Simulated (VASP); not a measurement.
# B2C (P4_2/mnm) in VASP: relaxation of cell and atoms with PBE

Aim: the relaxation of cell and atoms of B2C with PBE.

Program: VASP 6.6.1. These are calculated values, not measurements. Logs are shortened: lines on timing, memory, paths and dates and some standing lists are left out, and cuts for length are marked.

## 1. The cell of the first run

The structure is tetragonal, space group P4_2/mnm (No. 136). The conventional cell has a = 3.862 Å, b = 3.862 Å, c = 3.857 Å, α = 90.00°, β = 90.00°, γ = 90.00°. B (site symmetry m2m) has 1 B at 1.51 Å and 3 C at 1.98 to 2.07 Å within 2.1 Å. Within 2.6 Å of C (site symmetry mmm) lie 6 B at 1.98 to 2.07 Å.

The cell was generated, and may not be a known phase.

## 2. Relaxation of cell and atoms, PBE

INCAR

```
SYSTEM = B2C
PREC     = Accurate       ! precision mode
ENCUT    = 600            ! plane-wave cutoff, eV
EDIFF    = 1E-7           ! SCF threshold, eV
ISMEAR   = 0              ! smearing method
SIGMA    = 0.2            ! smearing width, eV
LREAL    = .FALSE.        ! projectors in reciprocal space
LASPH    = .TRUE.         ! aspherical terms in the spheres
NELM     = 120            ! most SCF steps
ALGO     = Normal         ! electronic algorithm
ISIF     = 3              ! what is computed and relaxed
LWAVE    = .FALSE.        ! write WAVECAR
LCHARG   = .FALSE.        ! write CHGCAR
GGA      = PE             ! functional
IBRION   = 2              ! ionic algorithm
NSW      = 36             ! ionic steps
EDIFFG   = -0.08          ! ionic threshold
GGA_COMPAT= .FALSE.      
NELMIN   = 4
```

KPOINTS

```
regular mesh
0
G
  4 4 4
  0 0 0
```

POSCAR

```
B2C
1.0
    3.8615909800      0.0000000000      0.0000000000
    0.0000000000      3.8615909800      0.0000000000
    0.0000000000      0.0000000000      3.8565013700
B C
4 2
Direct
    0.8617891100      0.8617891100      0.0000000000
    0.1382108900      0.1382108900      0.0000000000
    0.3617891100      0.6382108900      0.5000000000
    0.6382108900      0.3617891100      0.5000000000
    0.5000000000      0.5000000000      0.0000000000
    0.0000000000      0.0000000000      0.5000000000
```

Potentials or basis: VASP PAW PBE potentials, release 64 (B, C).

On the command line:

```sh
cat potpaw_PBE.64/B/POTCAR potpaw_PBE.64/C/POTCAR > POTCAR
mpirun -np 1 vasp_std > vasp.out
```

OUTCAR:

```text
SYSTEM = B2C
   PREC = Accurate
   ENCUT = 600
   EDIFF = 1E-7
   ISMEAR = 0
   LREAL = .FALSE.
   LASPH = .TRUE.
   NELM = 120
   ISIF = 3
   GGA = PE
   IBRION = 2
   NSW = 36
   EDIFFG = -0.08
   NELMIN = 4

 ion  position               nearest neighbor table
   1  0.862  0.862  0.000-   2 1.51   5 1.98   6 2.07   6 2.07
   2  0.138  0.138  0.000-   1 1.51   5 1.98   6 2.07   6 2.07
   3  0.362  0.638  0.500-   4 1.51   6 1.98   5 2.07   5 2.07
   4  0.638  0.362  0.500-   3 1.51   6 1.98   5 2.07   5 2.07
   5  0.500  0.500  0.000-   1 1.98   2 1.98   3 2.07   4 2.07   3 2.07   4 2.07
   6  0.000  0.000  0.500-   3 1.98   4 1.98   1 2.07   2 2.07   1 2.07   2 2.07

  LATTYP: Found a simple tetragonal cell.
 ALAT       =     3.8615909800
 C/A-ratio  =     0.9986819914

  Lattice vectors:

 A1 = (   3.8615909800,   0.0000000000,   0.0000000000)
 A2 = (   0.0000000000,   3.8615909800,   0.0000000000)
 A3 = (   0.0000000000,   0.0000000000,   3.8565013700)

Analysis of symmetry for initial positions (statically):
=====================================================================
 Subroutine PRICEL returns:
 Original cell was already a primitive cell.

 Routine SETGRP: Setting up the symmetry group for a
 simple tetragonal supercell.

 Subroutine GETGRP returns: Found 16 space group operations
 (whereof  8 operations were pure point group operations)
 out of a pool of 16 trial point group operations.

The static configuration has the point symmetry D_2h.
 The point group associated with its full space group is D_4h.

Analysis of symmetry for dynamics (positions and initial velocities):
=====================================================================
 Subroutine PRICEL returns:
 Original cell was already a primitive cell.

 Routine SETGRP: Setting up the symmetry group for a
 simple tetragonal supercell.

 Subroutine GETGRP returns: Found 16 space group operations
 (whereof  8 operations were pure point group operations)
 out of a pool of 16 trial point group operations.

The dynamic configuration has the point symmetry D_2h.
 The point group associated with its full space group is D_4h.

 Subroutine INISYM returns: Found 16 space group operations
 (whereof  8 operations are pure point group operations),
 and found     1 'primitive' translations

----------------------------------------------------------------------------------------

                                     Primitive cell

  volume of cell :      57.5077

  direct lattice vectors                    reciprocal lattice vectors
     3.861590980  0.000000000  0.000000000     0.258960621  0.000000000  0.000000000
     0.000000000  3.861590980  0.000000000     0.000000000  0.258960621  0.000000000
     0.000000000  0.000000000  3.856501370     0.000000000  0.000000000  0.259302384

  length of vectors
     3.861590980  3.861590980  3.856501370     0.258960621  0.258960621  0.259302384

  position of ions in fractional coordinates (direct lattice)
     0.861789110  0.861789110  0.000000000
     0.138210890  0.138210890  0.000000000
     0.361789110  0.638210890  0.500000000
     0.638210890  0.361789110  0.500000000
     0.500000000  0.500000000  0.000000000
     0.000000000  0.000000000  0.500000000

  ion indices of the primitive-cell ions
   primitive index   ion index
                 1           1
                 2           2
                 3           3
                 4           4
                 5           5
                 6           6

----------------------------------------------------------------------------------------

 KPOINTS: regular mesh

Automatic generation of k-mesh.
 Grid dimensions read from file:
 generate k-points for:    4    4    4

 Generating k-lattice:

  Cartesian coordinates                     Fractional coordinates (reciprocal lattice)
     0.064740155  0.000000000  0.000000000     0.250000000  0.000000000  0.000000000
     0.000000000  0.064740155  0.000000000     0.000000000  0.250000000  0.000000000
     0.000000000  0.000000000  0.064825596     0.000000000  0.000000000  0.250000000

  Length of vectors
     0.064740155  0.064740155  0.064825596

  Shift w.r.t. Gamma in fractional coordinates (k-lattice)
     0.000000000  0.000000000  0.000000000

 Subroutine IBZKPT returns following result:
 ===========================================

 Found     18 irreducible k-points:

 Following reciprocal coordinates:
            Coordinates               Weight
  0.000000  0.000000  0.000000      1.000000
  0.250000  0.000000  0.000000      4.000000
  0.500000  0.000000  0.000000      2.000000
  0.250000  0.250000  0.000000      4.000000
  0.500000  0.250000  0.000000      4.000000
  0.500000  0.500000  0.000000      1.000000
[... 10 lines left out ...]
  0.500000  0.250000  0.500000      4.000000
  0.500000  0.500000  0.500000      1.000000
   k-points           NKPTS =     18   k-points in BZ     NKDIM =     18   number of bands    NBANDS=     14
   number of dos      NEDOS =    301   number of ions     NIONS =      6
   total plane-waves  NPLWV =  32768
   dimension x,y,z NGX =    32 NGY =   32 NGZ =   32
   dimension x,y,z NGXF=    64 NGYF=   64 NGZF=   64
   ions per type =               4   2
   NGX,Y,Z   is equivalent  to a cutoff of  13.78, 13.78, 13.79 a.u.
   NGXF,Y,Z  is equivalent  to a cutoff of  27.55, 27.55, 27.59 a.u.
 SYSTEM =  B2C
   PREC   = accura    normal or accurate (medium, high low for compatibility)
   ISTART =      0    job   : 0-new  1-cont  2-samecut
   ICHARG =      2    charge: 1-file 2-atom 10-const
   ISPIN  =      1    spin polarized calculation?
   LNONCOLLINEAR =      F non collinear calculations
   LSORBIT =      F    spin-orbit coupling
   LASPH  =      T    aspherical Exc in radial PAW
   ENCUT  =  600.0 eV  44.10 Ry    6.64 a.u.   7.71  7.71  7.70*2*pi/ulx,y,z
   NELM   =    120;   NELMIN=  4; NELMDL= -5     # of ELM steps
   EDIFF  = 0.1E-06   stopping-criterion for ELM
   LREAL  =      F    real-space projection
   EDIFFG = -.8E-01   stopping-criterion for IOM
   NSW    =     36    number of steps for IOM
   IBRION =      2    ionic relax: 0-MD 1-quasi-New 2-CG
   NFREE  =      1    steps in history (QN), initial steepest desc. (CG)
   ISIF   =      3    stress and relaxation
   ISYM   =      2    0-nonsym 1-usesym 2-fastsym
   POTIM  = 0.5000    time-step for ionic-motion
   TEBEG  =    0.0;   TEEND  =   0.0 temperature during run
   PSTRESS=    0.0 pullay stress
   NELECT =      20.0000    total number of electrons
   NUPDOWN=      -1.0000    fix difference up-down
   EMIN   =  10.00;   EMAX   =-10.00  energy-range for DOS
   EFERMI =   0.00;   METHOD = LEGACY
   ISMEAR =     0;   SIGMA  =   0.20  broadening in eV -4-tet -1-fermi 0-gaus
   EFERMI_NEDOS =   21; number of points for ismear=-14 and -15
   IALGO  =     38    algorithm
   IMIX   =      4    mixing-type and parameters
     AMIX     =   0.40;   BMIX     =  1.00
     AMIX_MAG =   1.60;   BMIX_MAG =  1.00
  volume/ion in A,a.u.               =       9.58        64.68
  Fermi-wavevector in a.u.,A,eV,Ry     =   1.151267  2.175580 18.033383  1.325416
  Thomas-Fermi vector in A             =   2.287926
   LORBIT       =      0    0 simple, 1 ext, 2 COOP (PROOUT), +10 PAW based schemes
   GGA     = PE    functional components
   LHFCALC =     F    Hartree Fock is set to
   AEXX    =    0.0000 exact exchange contribution
   IVDW    =     0    specifies the selected vdW correction
   LEPSILON=     F    determine dielectric tensor
   LRPA    =     F    only Hartree local field effects (RPA)
 conjugate gradient relaxation of ions
 non-spin polarized calculation
 Gauss-broadening in eV      SIGMA  =   0.20
  energy-cutoff  :      600.00
  volume of cell :       57.51
 maximum number of plane-waves:      1936
 NGX is ok and might be reduce to    32

--------------------------------------- Ionic step        1  -------------------------------------------

 number of electron      20.0000000 magnetization

 Free energy of the ion-electron system (eV)
  ---------------------------------------------------
  ext. energy  EPLUGINS =         0.00000000
  ---------------------------------------------------
  free energy    TOTEN  =       -31.11388204 eV

  energy without entropy =      -31.06198522  energy(sigma->0) =      -31.08793363

------------------------ aborting loop because EDIFF is reached ----------------------------------------

  FORCE on cell =-STRESS in cart. coord.  units (eV):
  Direction    XX          YY          ZZ          XY          YZ          ZX
  --------------------------------------------------------------------------------------
  -------------------------------------------------------------------------------------
  Total      -12.5159997    -12.5159997     -3.0124539      0.0000000      0.0000000      0.0000000
  in kB     -348.6985105   -348.6985105    -83.9276313      0.0000000      0.0000000      0.0000000
  external PRESSURE =    -260.4415508 kB  Pullay stress =       0.0000000 kB
[... 101 lines left out ...]
  FREE ENERGIE OF THE ION-ELECTRON SYSTEM (eV)
  ---------------------------------------------------
  free  energy   TOTEN  =       -36.0937950989 eV

  energy  without entropy=      -36.0641379506  energy(sigma->0) =      -36.07896652

[... ionic steps 4 to 22 ...]

--------------------------------------- Ionic step       23  -------------------------------------------

 number of electron      19.9999999 magnetization

------------------------ aborting loop because EDIFF is reached ----------------------------------------

  FORCE on cell =-STRESS in cart. coord.  units (eV):
  Direction    XX          YY          ZZ          XY          YZ          ZX
  --------------------------------------------------------------------------------------
  -------------------------------------------------------------------------------------
  Total       -1.0310645     -1.0310645      0.5050490      0.0000000      0.0000000      0.0000000
  in kB      -30.5385799    -30.5385799     14.9587910      0.0000000      0.0000000      0.0000000
  external PRESSURE =     -15.3727896 kB  Pullay stress =       0.0000000 kB
[... 65 lines left out ...]
  energy  without entropy=      -38.2145081387  energy(sigma->0) =      -38.22910933

--------------------------------------- Ionic step       25  -------------------------------------------

 number of electron      20.0000002 magnetization

 Free energy of the ion-electron system (eV)
  ---------------------------------------------------
  ext. energy  EPLUGINS =         0.00000000
  ---------------------------------------------------
  free energy    TOTEN  =       -38.25553655 eV

  energy without entropy =      -38.22606219  energy(sigma->0) =      -38.24079937

 E-fermi :   4.3687     XC(G=0): -10.7428

 val. band max:        4.3379772443   @ k =   0.5000   0.0000   0.2500
 cond. band min:       4.3911683914   @ k =   0.5000   0.0000   0.5000
 fundamental gap:      0.0531911471
 Fermi energy:         4.3686842748

 k-point     1 :       0.0000    0.0000    0.0000
  band No.  band energies     occupation
      1     -10.7662      2.00000
      2      -8.9799      2.00000
      3      -2.7496      2.00000
      4      -1.7913      2.00000
      5      -1.7913      2.00000
      6      -1.4491      2.00000
      7      -0.7541      2.00000
      8       3.4553      2.00000
      9       3.8997      1.99909
     10       3.8997      1.99909
     11       3.9719      1.99497
     12       5.3603      0.00000
     13       8.1193      0.00000
     14       9.7900      0.00000
[... 320 lines left out ...]
  FREE ENERGIE OF THE ION-ELECTRON SYSTEM (eV)
  ---------------------------------------------------
  free  energy   TOTEN  =       -38.2555365541 eV

  energy  without entropy=      -38.2260621867  energy(sigma->0) =      -38.24079937

 reached required accuracy - stopping structural energy minimisation
```

It used 270 s of CPU time on 1 thread of Intel Xeon 8481C, on a shared host.

What came out:

```
Free energy                           : -38.2555 eV
Relaxed volume                        : 9.09 Å³/atom
Relaxed cell                          : a = 3.169 Å, b = 3.169 Å, c = 5.432 Å, α = 90.00°, β = 90.00°, γ = 90.00°
Space group after relaxing (to 0.1 Å) : P4_2/mnm (No. 136)
Energy gained by relaxing             : 1190.3 meV/atom
Ionic steps                           : 25
Pressure after relaxing               : 1.0 GPa
Largest force after relaxing          : 0.013 eV/Å
Band gap on the k mesh                : zero (bands 10 and 11 overlap by 0.37 eV)
```

Forces in eV/Å, atoms in the order of the input:
```
B    0.009  0.009  0.000
B   -0.009 -0.009  0.000
B    0.009 -0.009  0.000
B   -0.009  0.009  0.000
C    0.000  0.000  0.000
C    0.000  0.000  0.000
```

Stress tensor (GPa, compression positive):
```
1.05 0.00 0.00
0.00 1.05 0.00
0.00 0.00 0.81
```

The path:
```csv
step,energy change (eV),largest force (eV/Å),pressure (GPa),volume (Å³)
1,0.0000,4.9861,-26.04,57.51
2,-4.9250,0.4667,-13.03,45.39
3,-4.9799,1.4610,-4.76,44.21
4,-4.9823,1.1453,-7.43,44.56
5,-5.6241,2.6565,29.09,40.49
6,-5.5890,2.8236,39.15,39.66
7,-5.6258,2.7245,32.71,40.18
8,-5.9773,0.9851,36.07,40.26
9,-6.0108,0.5138,40.01,40.28
10,-6.3819,0.9485,26.61,42.11
11,-6.7779,1.7043,2.32,46.66
12,-6.7876,1.8108,-1.27,47.53
13,-6.9291,0.2729,-1.86,48.34
14,-6.9447,0.4423,-1.71,48.74
15,-6.9822,0.4116,0.32,48.76
16,-7.0164,0.3263,4.55,48.77
17,-7.0209,0.2946,6.56,48.77
18,-7.0549,0.3029,3.83,49.76
19,-7.0618,0.7688,1.89,50.54
20,-7.0852,0.5424,0.25,51.44
21,-7.1073,0.1207,-2.66,53.26
22,-7.1083,0.0019,-3.39,53.78
23,-7.1255,0.2808,-1.54,54.09
24,-7.1298,0.5129,-0.07,54.33
25,-7.1417,0.0131,0.97,54.56
```

Final structure:
```cif
data_structure
_symmetry_space_group_name_H-M 'P 1'
_symmetry_Int_Tables_number 1
_cell_length_a 3.1691
_cell_length_b 3.1691
_cell_length_c 5.4324
_cell_angle_alpha 90.000
_cell_angle_beta 90.000
_cell_angle_gamma 90.000
_cell_volume 54.56
loop_
_atom_site_label
_atom_site_type_symbol
_atom_site_fract_x
_atom_site_fract_y
_atom_site_fract_z
_atom_site_occupancy
B1 B 0.82097 0.82097 0.00000 1
B2 B 0.17903 0.17903 0.00000 1
B3 B 0.32097 0.67903 0.50000 1
B4 B 0.67903 0.32097 0.50000 1
C1 C 0.50000 0.50000 0.00000 1
C2 C 0.00000 0.00000 0.50000 1
```

Levels at points of the mesh, in eV from the Fermi level:
```
           k point  band 8  band 9  band 10  band 11  band 12  band 13
(0.00, 0.00, 0.00)   -0.91   -0.47    -0.47    -0.40     0.99     3.75
(0.50, 0.00, 0.00)   -3.89   -0.05    -0.05     0.97     0.97     2.12
(0.50, 0.50, 0.00)   -6.55   -2.38    -2.38     1.76     1.76     4.56
(0.00, 0.00, 0.50)   -3.85   -0.61    -0.61     0.22     0.22     5.22
(0.50, 0.00, 0.50)   -1.84   -0.51    -0.51     0.02     0.02     1.05
(0.50, 0.50, 0.50)   -6.96   -1.13    -1.13     2.87     2.87     2.94
```

Caveat: the k points lie up to 0.50 Å⁻¹ apart in the final cell; a cell axis changed by over 15 % at a fixed basis, so the end point is rough.

The gap in the log of VASP goes by the Fermi energy; the results here count the filled bands.